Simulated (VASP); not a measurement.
# Hf31TiO63 (a cell with a defect) in VASP: single point with PBE

Aim: the single point of Hf31TiO63 (a cell with a defect) with PBE.

All numbers are computed with VASP 6.6.1; they aren't measurements. Logs are shortened: lines on timing, memory, paths and dates and some standing lists are left out, and cuts for length are marked.

## (1) The cell of the first run

The cell holds a defect, 95 atoms: a = 10.323 Å, b = 10.425 Å, c = 10.705 Å, α = 90.00°, β = 99.66°, γ = 90.00°.

## (2) Single point, PBE

File INCAR:

```
SYSTEM = Hf31TiO63
PREC = Accurate
ENCUT = 520
EDIFF = 1E-6
ISMEAR = -1
SIGMA = 0.01
LREAL = Auto
LASPH = .TRUE.
NELM = 120
ALGO = Normal
ISIF = 2
LWAVE = .FALSE.
LCHARG = .TRUE.
GGA = PE
LELF = .TRUE.
LVHAR = .TRUE.
NELECT = 698.0
NBANDS = 403
GGA_COMPAT = .FALSE.
```

File KPOINTS:

```
regular mesh
0
G
  1 1 1
  0 0 0
```

File POSCAR:

```
Hf31TiO63
1.0
   10.3232443400      0.0000000000     -0.0100672100
    0.0000000000     10.4249879500      0.0000000000
   -1.7858212400      0.0000000000     10.5551946600
Hf O Ti
31 63 1
Direct
    0.1390855639      0.2297312008      0.3535489703
    0.3625897535      0.4789289948      0.3937542036
    0.3631388917      0.2697252039      0.1463710377
    0.1375894629      0.0204151795      0.1047857645
    0.1381132781      0.2276848675      0.8539780370
    0.3612878268      0.4781285143      0.8960647781
    0.3635687348      0.2726746557      0.6461928314
    0.1399214094      0.0273100555      0.6029931065
    0.1378319975      0.7291757109      0.3524683062
    0.3642661653      0.9784091885      0.3950074137
    0.3638712163      0.7703919696      0.1457914532
    0.1412241597      0.5207855420      0.1057723490
    0.1372769324      0.7271709125      0.8538566351
    0.3568985179      0.9796718278      0.8967580682
    0.3568725270      0.7745312550      0.6419412364
    0.1394200286      0.5216402193      0.6035990596
    0.6382489749      0.2297006972      0.3557148406
    0.8626600656      0.4791304339      0.3972713640
    0.8610989107      0.2678032832      0.1488790983
    0.6376551710      0.0195481281      0.1065241755
    0.6327263387      0.2229300419      0.8587077814
    0.8703125079      0.4699935409      0.9072177186
    0.8621525358      0.2782907773      0.6457299643
    0.6398218029      0.0226107695      0.6039186795
    0.6403821274      0.7289463582      0.3556700736
    0.8635843422      0.9814320217      0.3924626706
    0.8632266514      0.7705358547      0.1445137047
    0.6366679124      0.5201985869      0.1031852566
    0.6267220810      0.7364357673      0.8599719508
    0.8629584162      0.9788085175      0.8960273011
    0.8686690462      0.7802443551      0.6377076208
    0.2301516651      0.3728982728      0.4894190161
    0.2763471537      0.1210423461      0.2616813933
    0.2758430126      0.1266942472      0.0112121068
    0.2256438433      0.3785689747      0.2384956114
    0.0332319555      0.1617846474      0.1756685322
    0.4677839932      0.4126196616      0.0752474308
    0.4667665439      0.3357301722      0.3260724361
    0.0356749318      0.0874627390      0.4241964541
    0.2249936413      0.3703171666      0.9884317054
    0.2770075052      0.1229673364      0.7608035618
    0.2781539323      0.1296197182      0.5120226967
    0.2255216358      0.3793372250      0.7387295663
    0.0331875366      0.1664496888      0.6730001989
    0.4743630865      0.4172668612      0.5761170408
    0.4686313268      0.3380471054      0.8246669143
    0.0348785166      0.0828944843      0.9230388868
    0.2267615183      0.8715671465      0.4887569602
    0.2762550935      0.6207883435      0.2614107278
    0.2740045673      0.6274902217      0.0112884191
    0.2265613111      0.8777557388      0.2377207547
    0.0333359699      0.6618056571      0.1739190663
    0.4667814052      0.9110392305      0.0723759448
    0.4691004216      0.8358911341      0.3250685225
    0.0351300422      0.5880872985      0.4258136213
    0.2236717274      0.8700915573      0.9865264532
    0.2775975097      0.6233009603      0.7599998760
    0.2806730178      0.6294532935      0.5124449874
    0.2243757651      0.8790569393      0.7349665343
    0.0309626121      0.6612698291      0.6755091627
    0.4708821867      0.9090526575      0.5761231001
    0.4622295853      0.8352103659      0.8225884640
    0.0314844107      0.5849578944      0.9237404211
    0.7238025410      0.3727285843      0.4882669471
    0.7756257812      0.1222895418      0.2626032467
    0.7743939136      0.1249209118      0.0137262259
    0.7245803675      0.3788111813      0.2386583653
    0.5334980889      0.1624167825      0.1757242663
    0.9702135354      0.4083515511      0.0774855765
    0.9675175942      0.3371116606      0.3256499111
    0.5347465796      0.0858001951      0.4267765353
    0.7251639506      0.3671556282      0.9881910958
    0.7728163313      0.1264190430      0.7633674569
    0.7770948185      0.1306284484      0.5132818817
    0.7415669257      0.4255912833      0.7317527302
    0.5353721104      0.1667776508      0.6746263743
    0.9707958116      0.4124166877      0.5736080101
    0.9652312558      0.3294459443      0.8281669327
    0.5313514022      0.0842651334      0.9250631126
    0.7282493592      0.8745290684      0.4861119671
    0.7773397924      0.6219466182      0.2603662681
    0.7760217966      0.6277844187     -0.0028902002
    0.7259841572      0.8782861950      0.2378686245
    0.5350014220      0.6622667607      0.1767541985
    0.9669884705      0.9120074810      0.0732263971
    0.9679977673      0.8377513760      0.3223057600
    0.5356641618      0.5851720913      0.4256641197
    0.7236649402      0.8722146293      0.9893817806
    0.5762687937      0.6535519305      0.6835037772
    0.7753231823      0.6276686392      0.5206857399
    0.7287976608      0.8736064774      0.7385897854
    0.9707277277      0.9153658542      0.5714707037
    0.9645320104      0.8322709860      0.8229466558
    0.5287644564      0.5905930088      0.9282371854
    0.6270957661      0.5165163764      0.5895208289
```

Potentials or basis: VASP PAW PBE potentials, release 64 (Hf_pv, O, Ti_sv).

Launch:

```bash
$ cat potpaw_PBE.64/Hf_pv/POTCAR potpaw_PBE.64/O/POTCAR potpaw_PBE.64/Ti_sv/POTCAR > POTCAR
$ mpirun -np 1 vasp_gam > vasp.out
```

OUTCAR:

```text
SYSTEM = Hf31TiO63
   PREC = Accurate
   ENCUT = 520
   EDIFF = 1E-6
   ISMEAR = -1
   LREAL = Auto
   LASPH = .TRUE.
   NELM = 120
   ISIF = 2
   GGA = PE
   NELECT = 698.0

 ion  position               nearest neighbor table
   1  0.139  0.230  0.354-  39 2.05  70 2.07  36 2.15  33 2.17  32 2.18  35 2.26  42 2.28  19 3.33
                             8 3.40   4 3.44   2 3.45  10 3.48   3 3.49   7 3.60
   2  0.363  0.479  0.394-  38 2.04  87 2.08  49 2.14  32 2.15  45 2.19  35 2.25  58 2.27  95 3.18
                             3 3.43   7 3.45   1 3.45   9 3.47  16 3.51  12 3.54
   3  0.363  0.270  0.146-  37 2.06  68 2.06  38 2.15  34 2.17  35 2.18  33 2.26  40 2.28  17 3.34
                             2 3.43   6 3.45  12 3.46   4 3.47   1 3.49   5 3.60
   4  0.138  0.020  0.105-  36 2.05  85 2.07  47 2.15  51 2.15  34 2.18  33 2.27  56 2.29  30 3.33
                             1 3.44   5 3.45  14 3.46   3 3.47  11 3.48  10 3.59
   5  0.138  0.228  0.854-  78 2.05  47 2.06  44 2.15  40 2.16  41 2.17  34 2.27  43 2.28  23 3.35
                             8 3.41  14 3.41   4 3.45   6 3.46   7 3.51   3 3.60  22 3.86
   6  0.361  0.478  0.896-  46 2.06  94 2.07  37 2.16  40 2.17  57 2.18  43 2.25  50 2.27  28 3.33
                             7 3.43   3 3.45  13 3.46   5 3.46  12 3.48  16 3.58
   7  0.364  0.273  0.646-  76 2.07  45 2.11  46 2.14  42 2.15  43 2.17  32 2.24  41 2.26  21 3.32
                             8 3.42   6 3.43   2 3.45  16 3.46   5 3.51   1 3.60
   8  0.140  0.027  0.603-  44 2.04  92 2.08  39 2.13  42 2.14  59 2.18  41 2.25  48 2.30  26 3.36
                             1 3.40   5 3.41   7 3.42  15 3.44  10 3.51  14 3.58  31 3.87
   9  0.138  0.729  0.352-  55 2.05  86 2.07  52 2.15  48 2.17  49 2.18  51 2.26  58 2.31  27 3.33
[... 95 lines left out ...]
  82  0.776  0.628  0.997-  22 2.21  27 2.24  29 2.25  28 2.27
  83  0.726  0.878  0.238-  20 2.13  27 2.18  26 2.26  25 2.27
  84  0.535  0.662  0.177-  28 2.05  11 2.07  25 2.15
  85  0.967  0.912  0.073-  27 2.04   4 2.07  30 2.13
  86  0.968  0.838  0.322-  26 2.06   9 2.07  27 2.14
  87  0.536  0.585  0.426-  95 1.98  25 2.06   2 2.08
  88  0.724  0.872  0.989-  29 2.11  30 2.19  20 2.26  27 2.27
  89  0.576  0.654  0.684-  95 1.87  29 2.06  15 2.57
  90  0.775  0.628  0.521-  95 2.15  31 2.15  25 2.31  18 2.31
  91  0.729  0.874  0.739-  31 2.17  24 2.21  30 2.28  29 2.30
  92  0.971  0.915  0.571-  31 1.96   8 2.08  26 2.16
  93  0.965  0.832  0.823-  13 2.07  30 2.08  31 2.13
  94  0.529  0.591  0.928-  29 2.03   6 2.07  28 2.14
  95  0.627  0.517  0.590-  45 1.87  89 1.87  87 1.98  75 2.00  90 2.15  64 2.19   2 3.18  25 3.36

  LATTYP: Found a simple monoclinic cell.
 ALAT       =    10.3232492488
 B/A-ratio  =     1.0098552983
 C/A-ratio  =     1.0369990137
 COS(beta)  =    -0.1677795756

  Lattice vectors:

 A1 = (  10.3232443400,   0.0000000000,  -0.0100672100)
 A2 = (   0.0000000000,  10.4249879500,   0.0000000000)
 A3 = (  -1.7858212400,   0.0000000000,  10.5551946600)

Analysis of symmetry for initial positions (statically):
=====================================================================
 Subroutine PRICEL returns:
 Original cell was already a primitive cell.

 Routine SETGRP: Setting up the symmetry group for a
 simple monoclinic supercell.

 Subroutine GETGRP returns: Found  1 space group operations
 (whereof  1 operations were pure point group operations)
 out of a pool of  4 trial point group operations.

The static configuration has the point symmetry C_1 .

Analysis of symmetry for dynamics (positions and initial velocities):
=====================================================================
 Subroutine PRICEL returns:
[... 250 lines left out ...]
   number of dos      NEDOS =    301   number of ions     NIONS =     95
   total plane-waves  NPLWV = 512000
   dimension x,y,z NGX =    80 NGY =   80 NGZ =   80
   dimension x,y,z NGXF=   160 NGYF=  160 NGZF=  160
   ions per type =              31  63   1
   NGX,Y,Z   is equivalent  to a cutoff of  12.88, 12.76, 12.42 a.u.
   NGXF,Y,Z  is equivalent  to a cutoff of  25.77, 25.51, 24.85 a.u.
 SYSTEM =  Hf31TiO63
   PREC   = accura    normal or accurate (medium, high low for compatibility)
   ISTART =      0    job   : 0-new  1-cont  2-samecut
   ICHARG =      2    charge: 1-file 2-atom 10-const
   ISPIN  =      1    spin polarized calculation?
   LNONCOLLINEAR =      F non collinear calculations
   LSORBIT =      F    spin-orbit coupling
   LASPH  =      T    aspherical Exc in radial PAW
   ENCUT  =  520.0 eV  38.22 Ry    6.18 a.u.  19.19 19.38 19.90*2*pi/ulx,y,z
   NELM   =    120;   NELMIN=  2; NELMDL= -5     # of ELM steps
   EDIFF  = 0.1E-05   stopping-criterion for ELM
   LREAL  =      T    real-space projection
   EDIFFG = 0.1E-04   stopping-criterion for IOM
   NSW    =      0    number of steps for IOM
   IBRION =     -1    ionic relax: 0-MD 1-quasi-New 2-CG
   NFREE  =      0    steps in history (QN), initial steepest desc. (CG)
   ISIF   =      2    stress and relaxation
   ISYM   =      2    0-nonsym 1-usesym 2-fastsym
   POTIM  = 0.5000    time-step for ionic-motion
   TEBEG  =    0.0;   TEEND  =   0.0 temperature during run
   PSTRESS=    0.0 pullay stress
   NELECT =     698.0000    total number of electrons
   NUPDOWN=      -1.0000    fix difference up-down
   EMIN   =  10.00;   EMAX   =-10.00  energy-range for DOS
   EFERMI =   0.00;   METHOD = LEGACY
   ISMEAR =    -1;   SIGMA  =   0.01  broadening in eV -4-tet -1-fermi 0-gaus
   EFERMI_NEDOS =   21; number of points for ismear=-14 and -15
   IALGO  =     38    algorithm
   IMIX   =      4    mixing-type and parameters
     AMIX     =   0.40;   BMIX     =  1.00
     AMIX_MAG =   1.60;   BMIX_MAG =  1.00
  volume/ion in A,a.u.               =      11.96        80.68
  Fermi-wavevector in a.u.,A,eV,Ry     =   1.391867  2.630248 26.358496  1.937295
  Thomas-Fermi vector in A             =   2.515665
   LORBIT       =      0    0 simple, 1 ext, 2 COOP (PROOUT), +10 PAW based schemes
   GGA     = PE    functional components
[... 5 lines left out ...]
 non-spin polarized calculation
  energy-cutoff  :      520.00
  volume of cell :     1135.76
 maximum number of plane-waves:     15281
 NGX is ok and might be reduce to    80
   NGX = 39   NGY = 39   NGZ = 39

 number of electron     698.0000011 magnetization

 Free energy of the ion-electron system (eV)
  ---------------------------------------------------
  ext. energy  EPLUGINS =         0.00000000
  ---------------------------------------------------
  free energy    TOTEN  =      -972.42878205 eV

  energy without entropy =     -972.42878205  energy(sigma->0) =     -972.42878205

 E-fermi :   3.1455     XC(G=0): -11.1993

 val. band max:        2.8783808647   @ k =   0.0000   0.0000   0.0000
 cond. band min:       6.0868127383   @ k =   0.0000   0.0000   0.0000
 fundamental gap:      3.2084318735
 Fermi energy:         3.1454751105

 k-point     1 :       0.0000    0.0000    0.0000
  band No.  band energies     occupation
      1     -53.6978      2.00000
      2     -29.9895      2.00000
      3     -29.9406      2.00000
      4     -29.9028      2.00000
      5     -26.8974      2.00000
      6     -26.8605      2.00000
[... 353 lines left out ...]
    360       7.4739      0.00000
    361       7.4966      0.00000
 [bands above 361 left out]

------------------------ aborting loop because EDIFF is reached ----------------------------------------

  FORCE on cell =-STRESS in cart. coord.  units (eV):
  Direction    XX          YY          ZZ          XY          YZ          ZX
  --------------------------------------------------------------------------------------
  -------------------------------------------------------------------------------------
  Total      -37.2227315    -41.1891981    -38.6072151      1.1077419     -4.9079732     -2.7541910
  in kB      -52.5088453    -58.1042053    -54.4618893      1.5626540     -6.9235114     -3.8852439
  external PRESSURE =     -55.0249800 kB  Pullay stress =       0.0000000 kB

 VOLUME and BASIS-vectors are now :
 -----------------------------------------------------------------------------
  energy-cutoff  :      520.00
  volume of cell :     1135.76
      direct lattice vectors                 reciprocal lattice vectors
    10.323244340  0.000000000 -0.010067210     0.096884757  0.000000000  0.016391821
     0.000000000 10.424987950  0.000000000     0.000000000  0.095923372  0.000000000
    -1.785821240  0.000000000 10.555194660     0.000092406  0.000000000  0.094755715

 POSITION                                       TOTAL-FORCE (eV/Angst)
 -----------------------------------------------------------------------------------
      0.80444      2.39495      3.73038        -0.066143     -0.030272     -0.064651
      3.03993      4.99283      4.15250         0.033206     -0.025029      0.022118
      3.48738      2.81188      1.54132         0.055897      0.014929      0.060533
      1.23324      0.21283      1.10465        -0.061029      0.014209     -0.057401
     -0.09928      2.37361      9.01251        -0.062234     -0.022881     -0.057820
      2.12945      4.98448      9.45450         0.052960     -0.011077      0.067651
[... 87 lines left out ...]
      3.80090      6.15693      9.79240         0.019459     -0.012395      0.032764
      5.42088      5.38468      6.21619         0.050047     -0.016614     -0.041389
 -----------------------------------------------------------------------------------
    total drift:                               -0.005461     -0.008050      0.012662

  FREE ENERGIE OF THE ION-ELECTRON SYSTEM (eV)
  ---------------------------------------------------
  free  energy   TOTEN  =      -972.4287820469 eV

  energy  without entropy=     -972.4287820469  energy(sigma->0) =     -972.42878205
```

It took 34 min on 1 thread of AMD EPYC 7R13, shared host; peak memory 1.1 GiB.

Results:

* Free energy: -972.4288 eV
* Largest force: 0.225 eV/Å

Forces in eV/Å, atoms in the order of the input:
```
Hf  -0.066 -0.030 -0.065
Hf   0.033 -0.025  0.022
Hf   0.056  0.015  0.061
Hf  -0.061  0.014 -0.057
Hf  -0.062 -0.023 -0.058
Hf   0.053 -0.011  0.068
Hf   0.051 -0.008  0.071
Hf  -0.059  0.019 -0.066
Hf  -0.060 -0.017 -0.068
Hf   0.061 -0.015  0.045
Hf   0.058  0.023  0.062
Hf  -0.042  0.020 -0.033
Hf  -0.060 -0.018 -0.048
Hf   0.055 -0.014  0.067
Hf  -0.057  0.096  0.023
Hf  -0.070  0.009 -0.057
Hf  -0.053 -0.025 -0.062
Hf   0.081 -0.040  0.047
Hf   0.069  0.015  0.070
Hf  -0.053  0.013 -0.061
Hf  -0.087 -0.061 -0.017
Hf   0.081 -0.104  0.107
Hf   0.114  0.030  0.037
Hf  -0.061  0.036 -0.086
Hf  -0.060  0.015 -0.093
Hf   0.063 -0.024  0.057
Hf   0.083  0.049  0.080
Hf  -0.102  0.005 -0.039
Hf  -0.101  0.024  0.011
Hf   0.075 -0.020  0.082
Hf   0.089  0.071 -0.006
O    0.055  0.009 -0.008
O   -0.043  0.004  0.011
O   -0.040 -0.006  0.000
O    0.050  0.008 -0.008
O    0.014  0.008  0.036
O   -0.010  0.009 -0.036
O   -0.012  0.003 -0.028
O    0.017  0.000  0.035
O    0.051 -0.001 -0.014
O   -0.055 -0.003  0.009
O   -0.052  0.004  0.020
O    0.053  0.011 -0.017
O    0.022  0.002  0.042
O   -0.190 -0.105 -0.057
O   -0.024 -0.014 -0.039
O    0.006 -0.002  0.035
O    0.060 -0.017  0.001
O   -0.047 -0.012  0.009
O   -0.047 -0.004  0.009
O    0.044  0.004 -0.012
O    0.012  0.012  0.032
O   -0.023  0.004 -0.023
O   -0.015 -0.012 -0.032
O    0.017 -0.007  0.043
O    0.052  0.001 -0.020
O   -0.048 -0.001  0.003
O   -0.038  0.003  0.022
O    0.061 -0.002 -0.010
O    0.025  0.017  0.031
O   -0.029  0.012 -0.030
O    0.008 -0.017 -0.039
O    0.007 -0.015  0.029
O    0.102 -0.076 -0.059
O   -0.037 -0.002  0.006
O   -0.056  0.005  0.010
O    0.043 -0.001 -0.014
O    0.015  0.008  0.037
O   -0.035  0.032 -0.066
O   -0.016 -0.009 -0.033
O    0.017 -0.007  0.041
O    0.060  0.004 -0.018
O   -0.052 -0.017  0.013
O   -0.059  0.002  0.009
O    0.114 -0.057  0.100
O    0.006  0.004  0.039
O   -0.035  0.012 -0.036
O   -0.017  0.007 -0.036
O    0.014  0.001  0.031
O    0.054 -0.012 -0.004
O   -0.043  0.005  0.010
O   -0.029 -0.010 -0.011
O    0.040  0.002 -0.009
O    0.019  0.002  0.038
O   -0.022  0.003 -0.040
O   -0.017 -0.012 -0.040
O   -0.039  0.038 -0.090
O    0.028 -0.014 -0.012
O   -0.040  0.115  0.162
O    0.054  0.068 -0.047
O    0.039  0.019  0.004
O   -0.020  0.012 -0.027
O   -0.007 -0.001 -0.040
O    0.019 -0.012  0.033
Ti   0.050 -0.017 -0.041
```

Levels at points of the mesh, in eV from the Fermi level:
| k point | band 345 | band 346 | band 347 | band 348 | band 349 | band 350 | band 351 | band 352 | band 353 | band 354 |
| --- | --- | --- | --- | --- | --- | --- | --- | --- | --- | --- |
| (0.00, 0.00, 0.00) | -0.71 | -0.70 | -0.51 | -0.36 | -0.27 | 2.94 | 2.96 | 3.06 | 3.33 | 3.83 |

Caveat: the k points lie up to 0.62 Å⁻¹ apart; the cell carries a net charge on a neutralising background, which shifts energy and pressure; the cell is charged against a uniform background, so pressure and absolute levels hang on convention; spin-orbit coupling is left out, which moves the levels of the heavy elements.
